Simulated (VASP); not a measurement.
Set up this calculation in VASP 6.6.1, as the native input.

```yaml
Task: single point
Functional: r2SCAN
Potentials_or_basis: VASP PAW PBE potentials, release 64 (K_sv, Br)
Cutoff: 520 eV
k_mesh: 6 × 6 × 6
Occupations: gaussian, width 0.05 eV
Spin: no spin polarisation
Dipole_correction: no
Further_INCAR_settings: ALGO = Normal; EDIFF = 1e-06; NBANDS = 15
```

KBr:

```
K Br
1.0
     0.00000    3.58059    3.29250
     3.58059    0.00000    3.29250
     3.58059    3.58059    0.00000
K Br
1 1
Direct
  0.00000 0.00000 0.00000
  0.50000 0.50000 0.50000
```

This cell differs from its parent crystal: strain +0.0875 x Voigt [1, 1, 0, 0, 0, 0].

The input as run:

POSCAR

```
KBr
1.0
    0.0000000000      3.5805937500      3.2925000000
    3.5805937500      0.0000000000      3.2925000000
    3.5805937500      3.5805937500      0.0000000000
K Br
1 1
Direct
    0.0000000000      0.0000000000      0.0000000000
    0.5000000000      0.5000000000      0.5000000000
```

INCAR.step1

```
SYSTEM = KBr
ALGO     = Normal         ! electronic algorithm
EDIFF    = 1E-4           ! SCF threshold, eV
ENCUT    = 520            ! plane-wave cutoff, eV
GGA      = PE             ! functional
ISMEAR   = 0              ! smearing method
LASPH    = .TRUE.         ! aspherical terms in the spheres
LCHARG   = .FALSE.        ! write CHGCAR
LREAL    = .FALSE.        ! projectors in reciprocal space
LWAVE    = .TRUE.         ! write WAVECAR
NBANDS   = 15             ! bands
NELM     = 100            ! most SCF steps
PREC     = Accurate       ! precision mode
SIGMA    = 0.05           ! smearing width, eV
```

INCAR.step2

```
SYSTEM = KBr
ALGO     = Normal         ! electronic algorithm
EDIFF    = 1E-6           ! SCF threshold, eV
ENCUT    = 520            ! plane-wave cutoff, eV
ISIF     = 2              ! what is computed and relaxed
ISMEAR   = 0              ! smearing method
ISTART   = 1            
LASPH    = .TRUE.         ! aspherical terms in the spheres
LCHARG   = .FALSE.        ! write CHGCAR
LMIXTAU  = .TRUE.       
LREAL    = .FALSE.        ! projectors in reciprocal space
LWAVE    = .FALSE.        ! write WAVECAR
METAGGA  = R2SCAN         ! meta-GGA
NBANDS   = 15             ! bands
NELM     = 100            ! most SCF steps
PREC     = Accurate       ! precision mode
SIGMA    = 0.05           ! smearing width, eV
```

KPOINTS

```
k-points
0
G
  6 6 6
  0 0 0
```

Potentials or basis: VASP PAW PBE potentials, release 64 (K_sv, Br).

The run is started by

```sh
$ cat potpaw_PBE.64/K_sv/POTCAR potpaw_PBE.64/Br/POTCAR > POTCAR
$ cp INCAR.step1 INCAR
$ mpirun -np 1 vasp_std > vasp.out
$ cp INCAR.step2 INCAR
$ mpirun -np 1 vasp_std > vasp.out
```

Results of the run:

```yaml
Pressure: -1.5 GPa
Band_gap_on_the_k_mesh: 4.66 eV
```

Caveat: the cell differs from its parent crystal (strain +0.0875 x Voigt [1, 1, 0, 0, 0, 0]); the PAW data sets were made with another functional, which shifts forces and pressure a little.

Wall time 100 s on 1 thread of AMD EPYC 9R45 96-Core Processor (Zen 5) (shared host), peak memory 0.22 GiB.
